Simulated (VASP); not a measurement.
The system is I.

```
CELL_PARAMETERS angstrom
0.00000 2.36560 3.90984
2.19225 0.00000 3.90984
2.19225 2.36560 0.00000
ATOMIC_POSITIONS crystal
I 0.00000 0.00000 0.00000
```

* Program: VASP 6.6.1
* Task: relaxation of cell and atoms
* Functional: BLYP
* Dispersion: D4
* Potentials or basis: VASP PAW PBE potentials, release 64 (I)
* Cutoff: 600 eV
* k mesh: 9 × 9 × 9
* Occupations: fermi-dirac, width 0.05 eV
* Spin: no spin polarisation

At the start: pressure 0.2 GPa; volume 40.55 Å³/atom.

How do energy, volume and symmetry change on relaxing?

Over 18 steps the energy falls by 17.0 meV/atom and the volume is 38.58 Å³/atom (-4.9 %); space group Fmmm (No. 69, to 0.1 Å) before, I4/mmm (No. 139, to 0.1 Å).

Step by step:
| step | energy change (eV) | largest force (eV/Å) | pressure (GPa) | volume (Å³) |
| --- | --- | --- | --- | --- |
| 1 | 0.0000 | 0.0000 | 0.18 | 40.55 |
| 2 | -0.0072 | 0.0000 | -0.59 | 40.81 |
| 3 | -0.0077 | 0.0000 | -0.80 | 40.88 |
| 4 | -0.0132 | 0.0000 | -0.49 | 39.75 |
| 5 | -0.0157 | 0.0000 | -0.08 | 38.58 |
| 6 | -0.0157 | 0.0000 | 0.00 | 38.46 |
| 7 | -0.0157 | 0.0000 | -0.07 | 38.50 |
| 8 | -0.0160 | 0.0000 | 0.07 | 38.45 |
| 9 | -0.0160 | 0.0000 | 0.13 | 38.42 |
| 10 | -0.0163 | 0.0000 | 0.06 | 38.51 |
| 11 | -0.0164 | 0.0000 | 0.02 | 38.59 |
| 12 | -0.0166 | 0.0000 | -0.08 | 38.75 |
| 13 | -0.0165 | 0.0000 | -0.27 | 39.07 |
| 14 | -0.0166 | 0.0000 | -0.13 | 38.85 |
| 15 | -0.0168 | 0.0000 | -0.07 | 38.75 |
| 16 | -0.0169 | 0.0000 | 0.04 | 38.57 |
| 17 | -0.0170 | 0.0000 | -0.06 | 38.58 |
| 18 | -0.0170 | 0.0000 | -0.03 | 38.58 |

Final structure:
```
I
1.0
     0.00000    2.30136    3.64396
     2.30000    0.00000    3.64396
     2.30000    2.30136    0.00000
I
1
Direct
  0.00000 0.00000 0.00000
```

Caveat: the PAW data sets were made with another functional, which shifts forces and pressure a little; an odd number of electrons without spin polarisation forces a metal; a magnetic or distorted state may lie lower.

The BLYP+D4 cell relaxation behind this took 5.5 min of wall time on one MPI rank of Intel Xeon Platinum 8488C (Sapphire Rapids). Launch command: `mpirun -np 1 vasp_std > vasp.out`. The host was shared, so the time is rough.
